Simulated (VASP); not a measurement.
# Ga (Im-3m) in VASP: a series of runs

Ga is run at these levels: LDA; tasks: single point.

Program: VASP 6.6.1. These are calculated values, not measurements. Logs are shortened: lines on timing, memory, paths and dates and some standing lists are left out, and cuts for length are marked.

### 1 The cell of the first run

The structure is cubic, space group Im-3m (No. 229). The conventional cell has a = 2.501 Å, b = 2.501 Å, c = 2.501 Å, α = 90.00°, β = 90.00°, γ = 90.00°. Ga (site symmetry m-3m) has 14 Ga at 2.17 to 2.50 Å within 2.9 Å.

This isn't the form of Ga at room conditions, which is orthorhombic.

### 2 Single point, LDA (7.83 Å³/atom)

Contents of INCAR:

```
SYSTEM = Ga
ALGO = Normal
EDIFF = 1E-6
ENCUT = 500
GGA_COMPAT = .False.
ISIF = 2
ISMEAR = -1
LASPH = .True.
LCHARG = .True.
LELF = .True.
LREAL = .False.
LVHAR = .True.
LWAVE = .False.
NBANDS = 12
NELM = 120
PREC = Accurate
SIGMA = 0.05
```

Contents of KPOINTS:

```
k-points
0
Gamma
  16 16 16
  0 0 0
```

Contents of POSCAR:

```
Ga
1.0
   -1.2506942736      1.2506942736      1.2506942736
    1.2506942736     -1.2506942736      1.2506942736
    1.2506942736      1.2506942736     -1.2506942736
Ga
1
Direct
    0.0000000000      0.0000000000      0.0000000000
```

Potentials or basis: VASP PAW LDA potentials, release 64 (Ga_d).

Launch:

```console
cat potpaw_LDA.64/Ga_d/POTCAR > POTCAR
mpirun -np 1 vasp_std > vasp.out
```

OUTCAR:

```text
SYSTEM = Ga
   EDIFF = 1E-6
   ENCUT = 500
   ISIF = 2
   ISMEAR = -1
   LASPH = .True.
   LREAL = .False.
   NELM = 120
   PREC = Accurate

 ion  position               nearest neighbor table
   1  0.000  0.000  0.000-

  LATTYP: Found a body centered cubic cell.
 ALAT       =     2.5013885472

  Lattice vectors:

 A1 = (  -1.2506942736,   1.2506942736,   1.2506942736)
 A2 = (   1.2506942736,  -1.2506942736,   1.2506942736)
 A3 = (   1.2506942736,   1.2506942736,  -1.2506942736)

Analysis of symmetry for initial positions (statically):
=====================================================================
 Subroutine PRICEL returns:
 Original cell was already a primitive cell.

 Routine SETGRP: Setting up the symmetry group for a
 body centered cubic supercell.

 Subroutine GETGRP returns: Found 48 space group operations
 (whereof 48 operations were pure point group operations)
 out of a pool of 48 trial point group operations.

The static configuration has the point symmetry O_h .

Analysis of symmetry for dynamics (positions and initial velocities):
=====================================================================
 Subroutine PRICEL returns:
 Original cell was already a primitive cell.

 Routine SETGRP: Setting up the symmetry group for a
 body centered cubic supercell.

 Subroutine GETGRP returns: Found 48 space group operations
 (whereof 48 operations were pure point group operations)
 out of a pool of 48 trial point group operations.

The dynamic configuration has the point symmetry O_h .

 Subroutine INISYM returns: Found 48 space group operations
 (whereof 48 operations are pure point group operations),
 and found     1 'primitive' translations

----------------------------------------------------------------------------------------

                                     Primitive cell

  volume of cell :       7.8255

  direct lattice vectors                    reciprocal lattice vectors
    -1.250694274  1.250694274  1.250694274     0.000000000  0.399777956  0.399777956
     1.250694274 -1.250694274  1.250694274     0.399777956  0.000000000  0.399777956
     1.250694274  1.250694274 -1.250694274     0.399777956  0.399777956  0.000000000

  length of vectors
     2.166266027  2.166266027  2.166266027     0.565371407  0.565371407  0.565371407

  position of ions in fractional coordinates (direct lattice)
     0.000000000  0.000000000  0.000000000

  ion indices of the primitive-cell ions
   primitive index   ion index
                 1           1

----------------------------------------------------------------------------------------
[... 80 lines left out ...]
   PSTRESS=    0.0 pullay stress
   NELECT =      13.0000    total number of electrons
   NUPDOWN=      -1.0000    fix difference up-down
   EMIN   =  10.00;   EMAX   =-10.00  energy-range for DOS
   EFERMI =   0.00;   METHOD = LEGACY
   ISMEAR =    -1;   SIGMA  =   0.05  broadening in eV -4-tet -1-fermi 0-gaus
   EFERMI_NEDOS =   21; number of points for ismear=-14 and -15
   IALGO  =     38    algorithm
   IMIX   =      4    mixing-type and parameters
     AMIX     =   0.40;   BMIX     =  1.00
     AMIX_MAG =   1.60;   BMIX_MAG =  1.00
  volume/ion in A,a.u.               =       7.83        52.81
  Fermi-wavevector in a.u.,A,eV,Ry     =   1.938882  3.663956 51.147902  3.759265
  Thomas-Fermi vector in A             =   2.969133
   LORBIT       =      0    0 simple, 1 ext, 2 COOP (PROOUT), +10 PAW based schemes
   GGA     = CA    functional components
   LHFCALC =     F    Hartree Fock is set to
   AEXX    =    0.0000 exact exchange contribution
   IVDW    =     0    specifies the selected vdW correction
   LEPSILON=     F    determine dielectric tensor
   LRPA    =     F    only Hartree local field effects (RPA)
 non-spin polarized calculation
  energy-cutoff  :      500.00
  volume of cell :        7.83
 maximum number of plane-waves:       216
   NGX =  7   NGY =  7   NGZ =  7

 number of electron      12.9999989 magnetization

 Free energy of the ion-electron system (eV)
  ---------------------------------------------------
  ext. energy  EPLUGINS =         0.00000000
  ---------------------------------------------------
  free energy    TOTEN  =         1.32469927 eV

  energy without entropy =        1.32829763  energy(sigma->0) =        1.32649845

 E-fermi :  18.9269     XC(G=0): -16.7072

 val. band max:       18.8893547853   @ k =  -0.3750   0.5000   0.2500
 cond. band min:      18.9302481713   @ k =  -0.3750   0.3750   0.0625
 fundamental gap:      0.0408933859
 Fermi energy:        18.9269176036

 k-point     1 :       0.0000    0.0000    0.0000
  band No.  band energies     occupation
      1      -2.7721      2.00000
      2       0.2951      2.00000
      3       0.2951      2.00000
      4       0.2951      2.00000
      5       1.4938      2.00000
      6       1.4938      2.00000
      7      41.6984      0.00000
      8      41.6984      0.00000
      9      41.6984      0.00000
     10      46.9087      0.00000
     11      46.9087      0.00000
     12      46.9087      0.00000
[... 331 lines left out ...]
 k-point    24 :       0.2500    0.1875    0.0000
  band No.  band energies     occupation
      1      -0.4917      2.00000
      2      -0.0891      2.00000
      3       0.8326      2.00000
      4       1.3041      2.00000
      5       1.6907      2.00000
      6       5.7978      2.00000
      7      21.6169      0.00000
      8      24.6223      0.00000
      9      32.8162      0.00000
     10      41.6045      0.00000
     11      46.1241      0.00000
     12      51.3338      0.00000

 [... further k-points ...]

------------------------ aborting loop because EDIFF is reached ----------------------------------------

  FORCE on cell =-STRESS in cart. coord.  units (eV):
  Direction    XX          YY          ZZ          XY          YZ          ZX
  --------------------------------------------------------------------------------------
  -------------------------------------------------------------------------------------
  Total       16.9748663     16.9748663     16.9748663      0.0000000     -0.0000000     -0.0000000
  in kB     3475.3893834   3475.3893834   3475.3893834      0.0000000     -0.0000000     -0.0000000
  external PRESSURE =    3475.3893834 kB  Pullay stress =       0.0000000 kB

 VOLUME and BASIS-vectors are now :
 -----------------------------------------------------------------------------
  energy-cutoff  :      500.00
  volume of cell :        7.83
      direct lattice vectors                 reciprocal lattice vectors
    -1.250694274  1.250694274  1.250694274     0.000000000  0.399777956  0.399777956
     1.250694274 -1.250694274  1.250694274     0.399777956  0.000000000  0.399777956
     1.250694274  1.250694274 -1.250694274     0.399777956  0.399777956  0.000000000

 POSITION                                       TOTAL-FORCE (eV/Angst)
 -----------------------------------------------------------------------------------
      0.00000      0.00000      0.00000         0.000000      0.000000      0.000000
 -----------------------------------------------------------------------------------
    total drift:                                0.000000      0.000000     -0.000000

  FREE ENERGIE OF THE ION-ELECTRON SYSTEM (eV)
  ---------------------------------------------------
  free  energy   TOTEN  =         1.3246992717 eV

  energy  without entropy=        1.3282976269  energy(sigma->0) =        1.32649845
```

stdout:

```text
POSCAR found type information on POSCAR Ga
 POSCAR found :  1 types and       1 ions
 scaLAPACK will be used
 LDA part: xc-table for (Slater(with rela. corr.)+CA(PZ))
 , standard interpolation
 POSCAR, INCAR and KPOINTS ok, starting setup
 FFT: planning ... GRIDC
 FFT: planning ... GRID_SOFT
 FFT: planning ... GRID
 WAVECAR not read
 entering main loop
```

Wall time 8.4 s (1 thread of Intel Xeon (Emerald Rapids), shared host); peak memory 0.12 GiB.

What came out:

```
Free energy            : 1.3247 eV
Pressure               : 347.5 GPa
Band gap on the k mesh : zero (an odd number of electrons rules out a gap without spin polarisation)
```

Caveat: the cell stands under pressure.

### 3 Single point, LDA

This run uses another cell than the first one, of 13.22 Å³/atom.

Contents of INCAR:

```
SYSTEM = Ga
PREC = Accurate
ENCUT = 500
EDIFF = 1E-6
ISMEAR = -4
SIGMA = 0.1
LREAL = .FALSE.
LASPH = .TRUE.
NELM = 120
ALGO = Normal
ISIF = 2
LWAVE = .FALSE.
LCHARG = .TRUE.
LELF = .TRUE.
LVHAR = .TRUE.
NBANDS = 12
GGA_COMPAT = .FALSE.
```

Contents of KPOINTS:

```
Automatic mesh
0
G
  16 16 16
  0 0 0
```

Contents of POSCAR:

```
Ga
1.0
   -1.4894234511      1.4894234511      1.4894234511
    1.4894234511     -1.4894234511      1.4894234511
    1.4894234511      1.4894234511     -1.4894234511
Ga
1
Direct
    0.0000000000      0.0000000000      0.0000000000
```

Potentials or basis: VASP PAW LDA potentials, release 64 (Ga_d).

Launch:

```console
cat potpaw_LDA.64/Ga_d/POTCAR > POTCAR
mpirun -np 1 vasp_std > vasp.out
```

OUTCAR:

```text
SYSTEM = Ga
   PREC = Accurate
   ENCUT = 500
   EDIFF = 1E-6
   ISMEAR = -4
   LREAL = .FALSE.
   LASPH = .TRUE.
   NELM = 120
   ISIF = 2

 ion  position               nearest neighbor table
   1  0.000  0.000  0.000-

  LATTYP: Found a body centered cubic cell.
 ALAT       =     2.9788469022

  Lattice vectors:

 A1 = (  -1.4894234511,   1.4894234511,   1.4894234511)
 A2 = (   1.4894234511,  -1.4894234511,   1.4894234511)
 A3 = (   1.4894234511,   1.4894234511,  -1.4894234511)

Analysis of symmetry for initial positions (statically):
=====================================================================
 Subroutine PRICEL returns:
 Original cell was already a primitive cell.

 Routine SETGRP: Setting up the symmetry group for a
 body centered cubic supercell.

 Subroutine GETGRP returns: Found 48 space group operations
 (whereof 48 operations were pure point group operations)
 out of a pool of 48 trial point group operations.

The static configuration has the point symmetry O_h .

Analysis of symmetry for dynamics (positions and initial velocities):
[... 168 lines left out ...]
      1      -6.3294      2.00000
      2      -6.3294      2.00000
      3      -6.3294      2.00000
      4      -5.9073      2.00000
      5      -5.9073      2.00000
      6      -4.9612      2.00000
      7      26.7351      0.00000
      8      26.7351      0.00000
      9      26.7351      0.00000
     10      29.5011      0.00000
     11      29.5011      0.00000
     12      29.5011      0.00000
[... 331 lines left out ...]
 k-point    24 :       0.2500    0.1875    0.0000
  band No.  band energies     occupation
      1      -6.4939      2.00000
      2      -6.3659      2.00000
      3      -5.9921      2.00000
      4      -5.9720      2.00000
      5      -5.8321      2.00000
      6       0.3368      2.00000
      7      11.3547      0.04675
      8      13.5005      0.00000
      9      19.5048      0.00000
     10      26.9589      0.00000
     11      28.8201      0.00000
     12      32.9797      0.00000

 [... further k-points ...]

------------------------ aborting loop because EDIFF is reached ----------------------------------------

  FORCE on cell =-STRESS in cart. coord.  units (eV):
  Direction    XX          YY          ZZ          XY          YZ          ZX
  --------------------------------------------------------------------------------------
  -------------------------------------------------------------------------------------
  Total        3.0026317      3.0026317      3.0026317      0.0000000      0.0000000     -0.0000000
  in kB      363.9972444    363.9972444    363.9972444      0.0000000      0.0000000     -0.0000000
  external PRESSURE =     363.9972444 kB  Pullay stress =       0.0000000 kB

 VOLUME and BASIS-vectors are now :
 -----------------------------------------------------------------------------
  energy-cutoff  :      500.00
  volume of cell :       13.22
      direct lattice vectors                 reciprocal lattice vectors
    -1.489423451  1.489423451  1.489423451     0.000000000  0.335700368  0.335700368
     1.489423451 -1.489423451  1.489423451     0.335700368  0.000000000  0.335700368
     1.489423451  1.489423451 -1.489423451     0.335700368  0.335700368  0.000000000

 POSITION                                       TOTAL-FORCE (eV/Angst)
 -----------------------------------------------------------------------------------
      0.00000      0.00000      0.00000         0.000000      0.000000      0.000000
 -----------------------------------------------------------------------------------
    total drift:                                0.000000     -0.000000      0.000000

  FREE ENERGIE OF THE ION-ELECTRON SYSTEM (eV)
  ---------------------------------------------------
  free  energy   TOTEN  =        -3.0618499040 eV

  energy  without entropy=       -3.0618499040  energy(sigma->0) =       -3.06184990
```

Run time: 23 s. Hardware: 1 thread of Intel Xeon (Emerald Rapids), shared host; peak memory 0.15 GiB.

What came out:

```yaml
Free_energy: -3.0618 eV
Pressure: 36.4 GPa
Band_gap_on_the_k_mesh: zero (an odd number of electrons rules out a gap without spin polarisation)
```

Levels at points of the mesh, in eV from the Fermi level:
```csv
k point,band 2,band 3,band 4,band 5,band 6,band 7,band 8,band 9,band 10,band 11
"(0.00, 0.00, 0.00)",-15.71,-15.71,-15.29,-15.29,-14.34,17.36,17.36,17.36,20.12,20.12
"(0.50, 0.00, 0.00)",-15.93,-15.31,-15.27,-15.02,-5.73,-4.75,9.12,11.04,13.64,15.36
"(0.50, 0.50, 0.50)",-16.03,-15.08,-15.08,-15.08,1.56,1.56,1.56,4.75,6.27,6.27
```

Caveat: the cell stands under pressure; tetrahedron occupations give inexact forces and stress in metals.

### 4 Single point, LDA

This run uses another cell than the first one, of 16.00 Å³/atom.

Contents of INCAR:

```
PREC     = Accurate       # precision mode
ENCUT    = 500            # plane-wave cutoff, eV
EDIFF    = 1E-6           # SCF threshold, eV
ISMEAR   = 0              # smearing method
SIGMA    = 0.01           # smearing width, eV
LREAL    = F              # projectors in reciprocal space
LASPH    = T              # aspherical terms in the spheres
NELM     = 120            # most SCF steps
ALGO     = Normal         # electronic algorithm
ISIF     = 2              # what is computed and relaxed
LWAVE    = F              # write WAVECAR
LCHARG   = F              # write CHGCAR
GGA      = CA             # functional
NBANDS   = 12             # bands
GGA_COMPAT= F
```

Contents of KPOINTS:

```
Automatic mesh
0
Gamma
  16 16 16
```

Contents of POSCAR:

```
Ga
1.0
   -1.5873630470      1.5873630470      1.5873630470
    1.5873630470     -1.5873630470      1.5873630470
    1.5873630470      1.5873630470     -1.5873630470
Ga
1
Direct
    0.0000000000      0.0000000000      0.0000000000
```

Launch:

```console
cat potpaw_LDA.64/Ga_d/POTCAR > POTCAR
mpirun -np 1 vasp_std > vasp.out
```

Run time: 12 s. Hardware: 1 thread of Intel Xeon 8481C, shared host; peak memory 0.13 GiB.

The run converged. Its results:

```yaml
Free_energy: -3.5056 eV
Pressure: 6.5 GPa
Band_gap_on_the_k_mesh: zero (an odd number of electrons rules out a gap without spin polarisation)
```

Levels at points of the mesh, in eV from the Fermi level:
| k point | band 2 | band 3 | band 4 | band 5 | band 6 | band 7 | band 8 | band 9 | band 10 | band 11 |
| --- | --- | --- | --- | --- | --- | --- | --- | --- | --- | --- |
| (0.00, 0.00, 0.00) | -15.21 | -15.21 | -14.94 | -14.94 | -12.39 | 14.53 | 14.53 | 14.53 | 18.93 | 18.93 |
| (0.50, 0.00, 0.00) | -15.34 | -14.95 | -14.93 | -14.76 | -4.59 | -4.51 | 7.92 | 10.00 | 12.49 | 13.37 |
| (0.50, 0.50, 0.50) | -15.39 | -14.80 | -14.80 | -14.80 | 1.64 | 1.64 | 1.64 | 2.78 | 6.10 | 6.10 |

Caveat: the cell stands under pressure.

### 5 Single point, LDA (14.61 Å³/atom)

This run uses another cell than the first one, of 14.61 Å³/atom.

Contents of INCAR:

```
ALGO = Normal ; EDIFF = 1E-6
ENCUT = 500 ; GGA = CA
GGA_COMPAT = F ; ISIF = 2
ISMEAR = -1 ; LASPH = T
LCHARG = F ; LREAL = F
LWAVE = F ; NBANDS = 12
NELM = 120 ; PREC = Accurate
SIGMA = 0.05
```

Contents of KPOINTS:

```
k-points
0
Gamma
  16 16 16
```

Contents of POSCAR:

```
Ga
1.0
   -1.5399504682      1.5399504682      1.5399504682
    1.5399504682     -1.5399504682      1.5399504682
    1.5399504682      1.5399504682     -1.5399504682
Ga
1
Direct
    0.0000000000      0.0000000000      0.0000000000
```

Launch:

```console
cat potpaw_LDA.64/Ga_d/POTCAR > POTCAR
mpirun -np 1 vasp_std > vasp.out
```

Wall time 13 s (1 thread of Intel Xeon 8481C, shared host); peak memory 0.13 GiB.

The run converged. Its results:

| Property | Result |
| --- | --- |
| Free energy | -3.4084 eV |
| Pressure | 17.1 GPa |
| Band gap on the k mesh | zero (an odd number of electrons rules out a gap without spin polarisation) |

Levels at points of the mesh, in eV from the Fermi level:
| k point | band 3 | band 4 | band 5 | band 6 | band 7 | band 8 | band 9 | band 10 |
| --- | --- | --- | --- | --- | --- | --- | --- | --- |
| (0.00, 0.00, 0.00) | -15.42 | -15.08 | -15.08 | -13.27 | 15.82 | 15.82 | 15.82 | 19.51 |
| (0.50, 0.00, 0.00) | -15.10 | -15.08 | -14.87 | -5.06 | -4.67 | 8.47 | 10.50 | 13.02 |
| (0.50, 0.50, 0.50) | -14.92 | -14.92 | -14.92 | 1.61 | 1.61 | 1.61 | 3.67 | 6.18 |

Caveat: the cell stands under pressure.

### 6 Single point, LDA (16.00 Å³/atom)

This run uses another cell than the first one, of 16.00 Å³/atom.

Contents of INCAR:

```
SYSTEM = Ga
  PREC = Accurate
  ENCUT = 500
  EDIFF = 1E-6
  ISMEAR = -1
  SIGMA = 0.05
  LREAL = .FALSE.
  LASPH = .TRUE.
  NELM = 120
  ALGO = Normal
  ISIF = 2
  LWAVE = .FALSE.
  LCHARG = .FALSE.
  NBANDS = 12
  GGA_COMPAT = .FALSE.
```

Contents of KPOINTS:

```
Automatic mesh
0
G
  16 16 16
  0 0 0
```

Contents of POSCAR:

```
Ga
1.0
   -1.5873630470      1.5873630470      1.5873630470
    1.5873630470     -1.5873630470      1.5873630470
    1.5873630470      1.5873630470     -1.5873630470
Ga
1
Direct
    0.0000000000      0.0000000000      0.0000000000
```

Potentials or basis: VASP PAW LDA potentials, release 64 (Ga_d).

Launch:

```console
cat potpaw_LDA.64/Ga_d/POTCAR > POTCAR
mpirun -np 1 vasp_std > vasp.out
```

Run time: 10 s. Hardware: 1 thread of Intel Xeon 8481C, shared host; peak memory 0.13 GiB.

The run converged. Its results:

```
Free energy            : -3.5079 eV
Pressure               : 6.6 GPa
Band gap on the k mesh : zero (an odd number of electrons rules out a gap without spin polarisation)
```

Levels at points of the mesh, in eV from the Fermi level:
| k point | band 3 | band 4 | band 5 | band 6 | band 7 | band 8 | band 9 | band 10 |
| --- | --- | --- | --- | --- | --- | --- | --- | --- |
| (0.00, 0.00, 0.00) | -15.22 | -14.94 | -14.94 | -12.40 | 14.52 | 14.52 | 14.52 | 18.93 |
| (0.50, 0.00, 0.00) | -14.96 | -14.94 | -14.77 | -4.60 | -4.51 | 7.91 | 9.99 | 12.48 |
| (0.50, 0.50, 0.50) | -14.81 | -14.81 | -14.81 | 1.63 | 1.63 | 1.63 | 2.77 | 6.09 |

Caveat: the cell stands under pressure.

### 7 Overview

| cell | smearing | gap on the mesh (eV) | pressure (GPa) |
| --- | --- | --- | --- |
| a = 2.166 Å, angles 109.5°, 1 atom | fermi-dirac 0.05 eV | none | 347.5 |
| a = 2.580 Å, angles 109.5°, 1 atom | tetrahedron | none | 36.4 |
| a = 2.749 Å, angles 109.5°, 1 atom | gaussian 0.01 eV | none | 6.5 |
| a = 2.667 Å, angles 109.5°, 1 atom | fermi-dirac 0.05 eV | none | 17.1 |
| a = 2.749 Å, angles 109.5°, 1 atom | fermi-dirac 0.05 eV | none | 6.6 |

Alike in all rows: task single point; level LDA; potentials or basis VASP PAW LDA potentials, release 64 (Ga_d); no spin polarisation; k mesh 16 × 16 × 16; cutoff (eV) 500.

Caveats: the cell stands under pressure; tetrahedron occupations give inexact forces and stress in metals (at least some runs).

Total energies depend on the potentials used, so only differences within one code and one set of settings carry meaning.

The gap in the log of VASP goes by the Fermi energy; the results here count the filled bands.